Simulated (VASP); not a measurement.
# LiNbO3 (C2/c) in VASP: a series of runs

The runs below take LiNbO3 through single point, with LDA.

Everything below comes from runs of VASP 6.6.1. Logs are shortened: lines on timing, memory, paths and dates and some standing lists are left out, and cuts for length are marked.

**1. The cell of the first run**

The structure is monoclinic, space group C2/c (No. 15). Conventional cell: a = 5.461 Å, b = 8.522 Å, c = 9.306 Å, α = 90.00°, β = 95.67°, γ = 90.00°. Li (site symmetry 2) has 6 O at 1.89 to 2.54 Å within 2.6 Å. Li (site symmetry 2) has 6 O at 1.95 to 2.09 Å within 2.6 Å. Within 2.5 Å of Nb (site symmetry 1) lie 6 O at 1.88 to 2.03 Å. Within 2.7 Å of O (site symmetry 1) lie 2 Nb at 1.88 to 2.03 Å and 2 Li at 2.06 to 2.54 Å and 2 O at 2.55 to 2.62 Å. Within 2.7 Å of O (site symmetry 1) lie 2 Nb at 1.95 to 1.97 Å and 2 Li at 2.05 to 2.09 Å and 4 O at 2.49 to 2.69 Å. Within 2.7 Å of O (site symmetry 1) lie 2 Li at 1.89 to 1.95 Å and 2 Nb at 1.93 to 2.03 Å and 4 O at 2.55 to 2.69 Å.

**2. Single point, LDA (10.77 Å³/atom)**

Contents of INCAR:

```
SYSTEM = LiNbO3
PREC = Accurate
ENCUT = 520
EDIFF = 1E-6
ISMEAR = 0
SIGMA = 0.02
LREAL = Auto
LASPH = .True.
NELM = 80
ALGO = Normal
ISIF = 2
LWAVE = .False.
LCHARG = .False.
GGA = CA
NBANDS = 84
```

Contents of KPOINTS:

```
Automatic mesh
0
Gamma
  6 6 4
  0 0 0
```

Contents of POSCAR:

```
LiNbO3
1.0
    2.7301467848     -4.2609354179     -0.0450650698
    2.7301467848      4.2609354179     -0.0450650698
   -0.7667499859      0.0000000000      9.2741927425
Li Nb O
4 4 12
Direct
    0.6315693551      0.3684306449      0.7500000000
    0.7460072395      0.2539927605      0.2500000000
    0.2539927605      0.7460072395      0.7500000000
    0.3684306449      0.6315693551      0.2500000000
    0.8237750225      0.6790786250      0.4918549364
    0.3209213750      0.1762249775      0.0081450636
    0.1762249775      0.3209213750      0.5081450636
    0.6790786250      0.8237750225      0.9918549364
    0.1718897191      0.0030454992      0.6057843591
    0.9969545008      0.8281102809      0.8942156409
    0.6259588756      0.5173015101      0.1212531640
    0.4826984899      0.3740411244      0.3787468360
    0.0624853883      0.5615782085      0.3714759564
    0.9375146117      0.4384217915      0.6285240436
    0.5615782085      0.0624853883      0.8714759564
    0.4384217915      0.9375146117      0.1285240436
    0.0030454992      0.1718897191      0.1057843591
    0.8281102809      0.9969545008      0.3942156409
    0.5173015101      0.6259588756      0.6212531640
    0.3740411244      0.4826984899      0.8787468360
```

Potentials or basis: VASP PAW LDA potentials, release 64 (Li_sv, Nb_sv, O).

Launch:

```console
$ cat potpaw_LDA.64/Li_sv/POTCAR potpaw_LDA.64/Nb_sv/POTCAR potpaw_LDA.64/O/POTCAR > POTCAR
$ mpirun -np 1 vasp_std > vasp.out
```

OUTCAR:

```text
SYSTEM = LiNbO3
   PREC = Accurate
   ENCUT = 520
   EDIFF = 1E-6
   ISMEAR = 0
   LREAL = Auto
   LASPH = .True.
   NELM = 80
   ISIF = 2
   GGA = CA

 ion  position               nearest neighbor table
   1  0.632  0.368  0.750-  14 1.89  15 1.89  19 2.05  20 2.05
   2  0.746  0.254  0.250-  13 1.95  16 1.95  17 2.06  18 2.06  11 2.09  12 2.09
   3  0.254  0.746  0.750-  14 1.95  15 1.95   9 2.06  10 2.06  19 2.09  20 2.09
   4  0.368  0.632  0.250-  13 1.89  16 1.89  11 2.05  12 2.05
   5  0.824  0.679  0.492-  18 1.88  13 1.93  19 1.95  12 1.97  14 2.03   9 2.03   7 2.97   7 3.03
                             7 3.03
   6  0.321  0.176  0.008-  17 1.88  16 1.93  20 1.95  11 1.97  15 2.03  10 2.03   8 2.97   8 3.03
                             8 3.03
   7  0.176  0.321  0.508-   9 1.88  14 1.93  12 1.95  19 1.97  13 2.03  18 2.03   5 2.97   5 3.03
                             5 3.03
   8  0.679  0.824  0.992-  10 1.88  15 1.93  11 1.95  20 1.97  16 2.03  17 2.03   6 2.97   6 3.03
                             6 3.03
   9  0.172  0.003  0.606-   7 1.88   5 2.03   3 2.06
  10  0.997  0.828  0.894-   8 1.88   6 2.03   3 2.06
  11  0.626  0.517  0.121-   8 1.95   6 1.97   4 2.05   2 2.09
  12  0.483  0.374  0.379-   7 1.95   5 1.97   4 2.05   2 2.09
  13  0.062  0.562  0.371-   4 1.89   5 1.93   2 1.95   7 2.03
  14  0.938  0.438  0.629-   1 1.89   7 1.93   3 1.95   5 2.03
  15  0.562  0.062  0.871-   1 1.89   8 1.93   3 1.95   6 2.03
  16  0.438  0.938  0.129-   4 1.89   6 1.93   2 1.95   8 2.03
  17  0.003  0.172  0.106-   6 1.88   8 2.03   2 2.06
  18  0.828  0.997  0.394-   5 1.88   7 2.03   2 2.06
  19  0.517  0.626  0.621-   5 1.95   7 1.97   1 2.05   3 2.09
  20  0.374  0.483  0.879-   6 1.95   8 1.97   1 2.05   3 2.09

  LATTYP: Found a base centered monoclinic cell.
 ALAT       =     5.4610373839
 B/A-ratio  =     1.5604857167
 C/A-ratio  =     1.7040415383
 COS(beta)  =    -0.0988314187

  Lattice vectors:

 A1 = (   2.7301467848,  -4.2609354179,  -0.0450650698)
 A2 = (   2.7301467848,   4.2609354179,  -0.0450650698)
 A3 = (  -0.7667499859,   0.0000000000,   9.2741927425)

Analysis of symmetry for initial positions (statically):
=====================================================================
 Subroutine PRICEL returns:
 Original cell was already a primitive cell.

 Routine SETGRP: Setting up the symmetry group for a
 base centered monoclinic supercell.

 Subroutine GETGRP returns: Found  4 space group operations
 (whereof  2 operations were pure point group operations)
 out of a pool of  4 trial point group operations.

The static configuration has the point symmetry S_2 .
 The point group associated with its full space group is C_2h.

Analysis of symmetry for dynamics (positions and initial velocities):
=====================================================================
 Subroutine PRICEL returns:
 Original cell was already a primitive cell.

 Routine SETGRP: Setting up the symmetry group for a
 base centered monoclinic supercell.

 Subroutine GETGRP returns: Found  4 space group operations
 (whereof  2 operations were pure point group operations)
 out of a pool of  4 trial point group operations.

The dynamic configuration has the point symmetry S_2 .
 The point group associated with its full space group is C_2h.

 Subroutine INISYM returns: Found  4 space group operations
 (whereof  2 operations are pure point group operations),
 and found     1 'primitive' translations

----------------------------------------------------------------------------------------

                                     Primitive cell

  volume of cell :     215.4785

  direct lattice vectors                    reciprocal lattice vectors
     2.730146785 -4.260935418 -0.045065070     0.183390606 -0.117345125  0.015161939
     2.730146785  4.260935418 -0.045065070     0.183390606  0.117345125  0.015161939
    -0.766749986  0.000000000  9.274192743     0.001782260  0.000000000  0.107973446

  length of vectors
     5.060761105  5.060761105  9.305834544     0.218247285  0.218247285  0.107988154

  position of ions in fractional coordinates (direct lattice)
     0.631569355  0.368430645  0.750000000
     0.746007240  0.253992760  0.250000000
     0.253992760  0.746007240  0.750000000
     0.368430645  0.631569355  0.250000000
     0.823775023  0.679078625  0.491854936
     0.320921375  0.176224977  0.008145064
[... 12 lines left out ...]
     0.517301510  0.625958876  0.621253164
     0.374041124  0.482698490  0.878746836

  ion indices of the primitive-cell ions
   primitive index   ion index
                 1           1
                 2           2
                 3           3
                 4           4
                 5           5
                 6           6
[... 12 lines left out ...]
                19          19
                20          20

----------------------------------------------------------------------------------------

 KPOINTS: Automatic mesh

Automatic generation of k-mesh.
 Grid dimensions read from file:
 generate k-points for:    6    6    4

 Generating k-lattice:

  Cartesian coordinates                     Fractional coordinates (reciprocal lattice)
     0.030565101 -0.019557521  0.002526990     0.166666667 -0.000000000 -0.000000000
     0.030565101  0.019557521  0.002526990    -0.000000000  0.166666667 -0.000000000
     0.000445565  0.000000000  0.026993361     0.000000000  0.000000000  0.250000000

  Length of vectors
     0.036374547  0.036374547  0.026997039

  Shift w.r.t. Gamma in fractional coordinates (k-lattice)
     0.000000000  0.000000000  0.000000000

 Subroutine IBZKPT returns following result:
 ===========================================

 Found     47 irreducible k-points:

 Following reciprocal coordinates:
            Coordinates               Weight
  0.000000  0.000000  0.000000      1.000000
  0.166667 -0.000000  0.000000      4.000000
  0.333333 -0.000000  0.000000      4.000000
  0.500000 -0.000000 -0.000000      2.000000
  0.166667  0.166667  0.000000      2.000000
  0.333333  0.166667 -0.000000      4.000000
[... 16 lines left out ...]
 -0.333333  0.166667  0.250000      4.000000
 -0.166667  0.166667  0.250000      4.000000
 [... further k-points ...]
   k-points           NKPTS =     47   k-points in BZ     NKDIM =     47   number of bands    NBANDS=     84
   number of dos      NEDOS =    301   number of ions     NIONS =     20
   total plane-waves  NPLWV = 112000
   dimension x,y,z NGX =    40 NGY =   40 NGZ =   70
   dimension x,y,z NGXF=    80 NGYF=   80 NGZF=  140
   ions per type =               4   4  12
   NGX,Y,Z   is equivalent  to a cutoff of  13.14, 13.14, 12.51 a.u.
   NGXF,Y,Z  is equivalent  to a cutoff of  26.28, 26.28, 25.01 a.u.
 SYSTEM =  LiNbO3
   PREC   = accura    normal or accurate (medium, high low for compatibility)
   ISTART =      0    job   : 0-new  1-cont  2-samecut
   ICHARG =      2    charge: 1-file 2-atom 10-const
   ISPIN  =      1    spin polarized calculation?
   LNONCOLLINEAR =      F non collinear calculations
   LSORBIT =      F    spin-orbit coupling
   LASPH  =      T    aspherical Exc in radial PAW
   ENCUT  =  520.0 eV  38.22 Ry    6.18 a.u.   9.41  9.41 17.30*2*pi/ulx,y,z
   NELM   =     80;   NELMIN=  2; NELMDL= -5     # of ELM steps
   EDIFF  = 0.1E-05   stopping-criterion for ELM
   LREAL  =      T    real-space projection
   EDIFFG = 0.1E-04   stopping-criterion for IOM
   NSW    =      0    number of steps for IOM
   IBRION =     -1    ionic relax: 0-MD 1-quasi-New 2-CG
   NFREE  =      0    steps in history (QN), initial steepest desc. (CG)
   ISIF   =      2    stress and relaxation
   ISYM   =      2    0-nonsym 1-usesym 2-fastsym
   POTIM  = 0.5000    time-step for ionic-motion
   TEBEG  =    0.0;   TEEND  =   0.0 temperature during run
   PSTRESS=    0.0 pullay stress
   NELECT =     136.0000    total number of electrons
   NUPDOWN=      -1.0000    fix difference up-down
   EMIN   =  10.00;   EMAX   =-10.00  energy-range for DOS
   EFERMI =   0.00;   METHOD = LEGACY
   ISMEAR =     0;   SIGMA  =   0.02  broadening in eV -4-tet -1-fermi 0-gaus
   EFERMI_NEDOS =   21; number of points for ismear=-14 and -15
   IALGO  =     38    algorithm
   IMIX   =      4    mixing-type and parameters
     AMIX     =   0.40;   BMIX     =  1.00
     AMIX_MAG =   1.60;   BMIX_MAG =  1.00
  volume/ion in A,a.u.               =      10.77        72.71
  Fermi-wavevector in a.u.,A,eV,Ry     =   1.404278  2.653701 26.830650  1.971997
  Thomas-Fermi vector in A             =   2.526856
   LORBIT       =      0    0 simple, 1 ext, 2 COOP (PROOUT), +10 PAW based schemes
   GGA     = CA    functional components
   LHFCALC =     F    Hartree Fock is set to
   AEXX    =    0.0000 exact exchange contribution
   IVDW    =     0    specifies the selected vdW correction
   LEPSILON=     F    determine dielectric tensor
   LRPA    =     F    only Hartree local field effects (RPA)
 non-spin polarized calculation
 Gauss-broadening in eV      SIGMA  =   0.02
  energy-cutoff  :      520.00
  volume of cell :      215.48
 maximum number of plane-waves:      5830
 NGX is ok and might be reduce to    40
   NGX = 19   NGY = 19   NGZ = 35

 number of electron     135.9999953 magnetization

 Free energy of the ion-electron system (eV)
  ---------------------------------------------------
  ext. energy  EPLUGINS =         0.00000000
  ---------------------------------------------------
  free energy    TOTEN  =      -173.69311371 eV

  energy without entropy =     -173.69311371  energy(sigma->0) =     -173.69311371

 E-fermi :   3.2073     XC(G=0): -11.0953

 val. band max:        3.0486867885   @ k =  -0.1667   0.1667   0.0000
 cond. band min:       6.7221445737   @ k =   0.3333   0.1667  -0.0000
 fundamental gap:      3.6734577852
 Fermi energy:         3.2073015755

 k-point     1 :       0.0000    0.0000    0.0000
  band No.  band energies     occupation
      1     -50.8407      2.00000
      2     -50.8405      2.00000
      3     -50.7242      2.00000
      4     -50.7242      2.00000
      5     -38.2632      2.00000
      6     -38.2630      2.00000
[... 72 lines left out ...]
     79       8.0412      0.00000
[... 1908 lines left out ...]
     79       8.1243      0.00000
     80       8.2377      0.00000

 [... further k-points ...]

 [bands above 80 left out]

------------------------ aborting loop because EDIFF is reached ----------------------------------------

  FORCE on cell =-STRESS in cart. coord.  units (eV):
  Direction    XX          YY          ZZ          XY          YZ          ZX
  --------------------------------------------------------------------------------------
  -------------------------------------------------------------------------------------
  Total        7.1925206      7.1869703      7.0337047      0.0000000      0.0000000     -0.0803878
  in kB       53.4795465     53.4382771     52.2986805      0.0000000      0.0000000     -0.5977186
  external PRESSURE =      53.0721680 kB  Pullay stress =       0.0000000 kB

 VOLUME and BASIS-vectors are now :
 -----------------------------------------------------------------------------
  energy-cutoff  :      520.00
  volume of cell :      215.48
      direct lattice vectors                 reciprocal lattice vectors
     2.730146785 -4.260935418 -0.045065070     0.183390606 -0.117345125  0.015161939
     2.730146785  4.260935418 -0.045065070     0.183390606  0.117345125  0.015161939
    -0.766749986  0.000000000  9.274192743     0.001782260  0.000000000  0.107973446

 POSITION                                       TOTAL-FORCE (eV/Angst)
 -----------------------------------------------------------------------------------
      2.15508     -1.12122      6.91058        -0.000000      0.003639     -0.000000
      2.53846     -2.09644      2.27348        -0.000000     -0.003546     -0.000000
      2.15508      2.09644      6.91058        -0.000000      0.003546     -0.000000
      2.53846      1.12122      2.27348        -0.000000     -0.003639     -0.000000
      3.72588     -0.61654      4.49383        -0.003342     -0.017564      0.013965
      1.35104     -0.61654      0.05313         0.003342     -0.017564     -0.013965
[... 12 lines left out ...]
      2.64492      0.46298      5.71010         0.013887      0.020802      0.026988
      1.66525      0.46298      8.11106        -0.013887      0.020802     -0.026988
 -----------------------------------------------------------------------------------
    total drift:                                0.000000      0.000000     -0.000000

  FREE ENERGIE OF THE ION-ELECTRON SYSTEM (eV)
  ---------------------------------------------------
  free  energy   TOTEN  =      -173.6931137131 eV

  energy  without entropy=     -173.6931137131  energy(sigma->0) =     -173.69311371
```

It took 61 min on 1 thread of Oxide Virtual Turin-like, shared host; peak memory 0.57 GiB.

What came out:

```
Free energy            : -173.6931 eV
Largest force          : 0.053 eV/Å
Band gap on the k mesh : 3.67 eV (least direct gap 3.74 eV)
```

Forces in eV/Å, atoms in the order of the input:
```
Li   0.000  0.004  0.000
Li   0.000 -0.004  0.000
Li   0.000  0.004  0.000
Li   0.000 -0.004  0.000
Nb  -0.003 -0.018  0.014
Nb   0.003 -0.018 -0.014
Nb   0.003  0.018 -0.014
Nb  -0.003  0.018  0.014
O   -0.008 -0.038  0.037
O    0.008 -0.038 -0.037
O    0.014 -0.021  0.027
O   -0.014 -0.021 -0.027
O    0.016 -0.007 -0.016
O   -0.016  0.007  0.016
O    0.016  0.007 -0.016
O   -0.016 -0.007  0.016
O   -0.008  0.038  0.037
O    0.008  0.038 -0.037
O    0.014  0.021  0.027
O   -0.014  0.021 -0.027
```

Caveat: the cutoff is under 1.25 times the usual one of these potentials, so pressure, stress and relaxed cells hold a basis-set (Pulay) error. A k mesh can miss the band edges.

**3. Single point, LDA**

This run uses another cell than the first one, of 11.46 Å³/atom.

Contents of INCAR:

```
  PREC = Accurate
  ENCUT = 520
  EDIFF = 1E-6
  ISMEAR = 0
  SIGMA = 0.02
  LREAL = Auto
  LASPH = True
  NELM = 60
  ALGO = Normal
  ISIF = 2
  LWAVE = False
  LCHARG = False
  GGA = CA
  NBANDS = 84
```

Contents of KPOINTS:

```
regular mesh
0
Gamma
  6 6 4
```

Contents of POSCAR:

```
LiNbO3
1.0
    2.7773297990     -4.3096222702      0.0012653027
    2.7773297990      4.3096222702      0.0012653027
   -0.6177754143      0.0000000000      9.5756157100
Li Nb O
4 4 12
Direct
    0.6321231513      0.3678768487      0.7500000000
    0.7442446138      0.2557553862      0.2500000000
    0.2557553862      0.7442446138      0.7500000000
    0.3678768487      0.6321231513      0.2500000000
    0.8235859216      0.6787105245      0.4909218915
    0.3212894755      0.1764140784      0.0090781085
    0.1764140784      0.3212894755      0.5090781085
    0.6787105245      0.8235859216      0.9909218915
    0.1616111534     -0.0024001958      0.6008595710
    1.0024001958      0.8383888466      0.8991404290
    0.6088496902      0.5142187641      0.1187866972
    0.4857812359      0.3911503098      0.3812133028
    0.0552889058      0.5551976786      0.3732994446
    0.9447110942      0.4448023214      0.6267005554
    0.5551976786      0.0552889058      0.8732994446
    0.4448023214      0.9447110942      0.1267005554
   -0.0024001958      0.1616111534      0.1008595710
    0.8383888466      1.0024001958      0.3991404290
    0.5142187641      0.6088496902      0.6187866972
    0.3911503098      0.4857812359      0.8812133028
```

Potentials or basis: VASP PAW LDA potentials, release 64 (Li_sv, Nb_sv, O).

Launch:

```console
$ cat potpaw_LDA.64/Li_sv/POTCAR potpaw_LDA.64/Nb_sv/POTCAR potpaw_LDA.64/O/POTCAR > POTCAR
$ mpirun -np 1 vasp_std > vasp.out
```

Run time: 36 min. Hardware: 1 thread of Oxide Virtual Turin-like, shared host; peak memory 0.6 GiB.

Results (log left out):

| Item | Value |
| --- | --- |
| Free energy | -173.9126 eV |
| Largest force | 0.060 eV/Å |
| Band gap on the k mesh | 3.62 eV (least direct gap 3.68 eV) |

Forces on the atoms (eV/Å):
```
Li   0.000  0.001  0.000
Li   0.000  0.000  0.000
Li   0.000  0.000  0.000
Li   0.000 -0.001  0.000
Nb  -0.008 -0.017  0.015
Nb   0.008 -0.017 -0.015
Nb   0.008  0.017 -0.015
Nb  -0.008  0.017  0.015
O   -0.009 -0.044  0.039
O    0.009 -0.044 -0.039
O    0.008 -0.023  0.028
O   -0.008 -0.023 -0.028
O    0.016 -0.010 -0.023
O   -0.016  0.010  0.023
O    0.016  0.010 -0.023
O   -0.016 -0.010  0.023
O   -0.009  0.044  0.039
O    0.009  0.044 -0.039
O    0.008  0.023  0.028
O   -0.008  0.023 -0.028
```

Levels at points of the mesh, in eV from the valence-band top:
```tsv
k point	band 65	band 66	band 67	band 68	band 69	band 70	band 71	band 72
(0.00, 0.00, 0.00)	-0.35	-0.26	-0.14	-0.03	3.99	4.01	4.40	4.45
(0.50, 0.00, 0.00)	-0.42	-0.34	-0.24	-0.16	3.62	3.82	4.07	4.19
(0.50, 0.50, 0.00)	-0.41	-0.32	-0.30	-0.15	3.64	3.65	4.09	4.34
(0.00, 0.00, 0.50)	-0.27	-0.27	-0.15	-0.15	3.99	3.99	4.45	4.45
(0.50, 0.00, 0.50)	-0.47	-0.41	-0.28	-0.16	3.68	3.76	4.12	4.18
(0.50, 0.50, 0.50)	-0.34	-0.34	-0.21	-0.21	3.65	3.65	4.17	4.17
```

Caveat: the cutoff is under 1.25 times the usual one of these potentials, so pressure, stress and relaxed cells hold a basis-set (Pulay) error. A k mesh can miss the band edges.
